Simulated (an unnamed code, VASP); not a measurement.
Two plane-wave programs on Ca3B

```
Ca B
1.0
     0.00438    0.00008    3.69331
     8.68037   -1.58874   -0.00881
    -5.71232    8.51616    0.00516
Ca B
6 2
Cartesian
  3.1037 3.6985 0.9198
  -2.1449 5.9849 2.7717
  1.7476 0.4330 0.9216
  -0.1312 3.2289 2.7699
  5.1175 0.9430 0.9179
  1.2248 6.4944 2.7681
  -0.3117 5.2096 0.9231
  3.2840 1.7177 2.7665
```

Change from the starting cell: Ni3Sn (D0_19) type (P6_3/mmc, No. 194); cell x1, atoms moved at random (sigma 0.15 Å) and cell strained at random (1.5 %), then relaxed without symmetry.

Alike in both runs: functional PBE; k mesh 6 × 3 × 3; occupations gaussian, width 0.1 eV; no spin polarisation.

The unnamed code relaxed the structure, and its values are those at the end. VASP's run is a single point on that final structure, the one shown.

|  | VASP | unnamed code |
| --- | --- | --- |
| version | VASP 6.6.1 | unnamed code |
| potentials or method | VASP PAW PBE potentials, release 64 (Ca_sv, B) | scalar-relativistic, plane waves, PAW |
| plane-wave cutoff (eV) | 520 | 420 |
| valence electrons in the cell | 66 | 66 |

```csv
,VASP,unnamed code,unnamed code less VASP
gap on the k mesh at the Fermi level (eV),none,none,-
pressure (GPa),0.0,0.0,-0.06
rms of the force components (eV/Å),0.010,0.007,-0.0022
```

A gap of «none» marks a metal or a gap that the smearing closes.

Run times:

- unnamed code: 6.8 min of wall time on 1 thread of an Arm Neoverse V2, started by `dft run input.yaml --threads 1 --pin off --max-ram 2560MiB --backend cpu --events-out ev --progress --plain --runs-dir out`.

Each time is that of a single run on a shared host, so it is rough. The unnamed code's time covers its whole relaxation, of 14 steps. The unnamed code was a development build. These times show the scale of the cost.
